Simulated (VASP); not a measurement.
Wanted: the native input for a VASP 6.6.1 run.

```yaml
Task: single point
Functional: r2SCAN
Potentials_or_basis: VASP PAW PBE potentials, release 64 (Hf_pv, O)
Cutoff: 520 eV
k_mesh: 12 × 12 × 1
Occupations: gaussian, width 0.01 eV
Spin: no spin polarisation
Dipole_correction: yes
Further_INCAR_settings: ALGO = Normal; EDIFF = 1e-07; NBANDS = 18
```

System: HfO2, a slab with vacuum.

```
CELL_PARAMETERS angstrom
3.28061 0.00000 0.00000
-1.64030 2.84109 0.00000
0.00000 0.00000 29.27600
ATOMIC_POSITIONS crystal
Hf 0.00000 0.00000 0.30742
O 0.33333 0.66667 0.33943
O 0.66667 0.33333 0.27540
```

This cell differs from its parent crystal: strain +1.5%.

These files were run (other wordings do the same):

POSCAR

```
HfO2
1.0
    3.2806098891      0.0000000000      0.0000000000
   -1.6403049446      2.8410915039      0.0000000000
    0.0000000000      0.0000000000     29.2760023432
Hf O
1 2
Direct
    0.0000000000      0.0000000000      0.3074190217
    0.3333333333      0.6666666667      0.3394338711
    0.6666666667      0.3333333333      0.2754041723
```

INCAR.step1

```
SYSTEM = HfO2
PREC = Accurate
ENCUT = 520
ISMEAR = 0
SIGMA = 0.01
LREAL = .False.
LASPH = .True.
NELM = 60
LDIPOL = .True.
IDIPOL = 3
DIPOL = 0.5 0.5 0.307
NBANDS = 18
GGA = PE
ALGO = Normal
EDIFF = 1E-4
LWAVE = .True.
LCHARG = .False.
```

INCAR.step2

```
SYSTEM = HfO2
PREC = Accurate
ENCUT = 520
EDIFF = 1E-7
ISMEAR = 0
SIGMA = 0.01
LREAL = .False.
LASPH = .True.
NELM = 60
ALGO = Normal
ISIF = 2
LWAVE = .False.
LCHARG = .False.
LDIPOL = .True.
IDIPOL = 3
DIPOL = 0.5 0.5 0.307
METAGGA = R2SCAN
LMIXTAU = .True.
NBANDS = 18
ISTART = 1
```

KPOINTS

```
Automatic mesh
0
Gamma
  12 12 1
  0 0 0
```

Potentials or basis: VASP PAW PBE potentials, release 64 (Hf_pv, O).

Command:

```sh
$ cat potpaw_PBE.64/Hf_pv/POTCAR potpaw_PBE.64/O/POTCAR > POTCAR
$ cp INCAR.step1 INCAR
$ mpirun -np 1 vasp_std > vasp.out
$ cp INCAR.step2 INCAR
$ mpirun -np 1 vasp_std > vasp.out
```

Results of the run:

| Item | Value |
| --- | --- |
| Largest force | 0.202 eV/Å |
| Band gap on the k mesh | 5.40 eV (least direct gap 5.68 eV) |

Caveat: the cell differs from its parent crystal (strain +1.5%); the PAW data sets were made with another functional, which shifts forces and pressure a little; spin-orbit coupling is left out, which moves the levels of the heavy elements.

It took 7.3 min on 1 thread of Intel(R) Xeon(R) Platinum 8488C (Sapphire Rapids), on a shared host, peak memory 0.45 GiB.
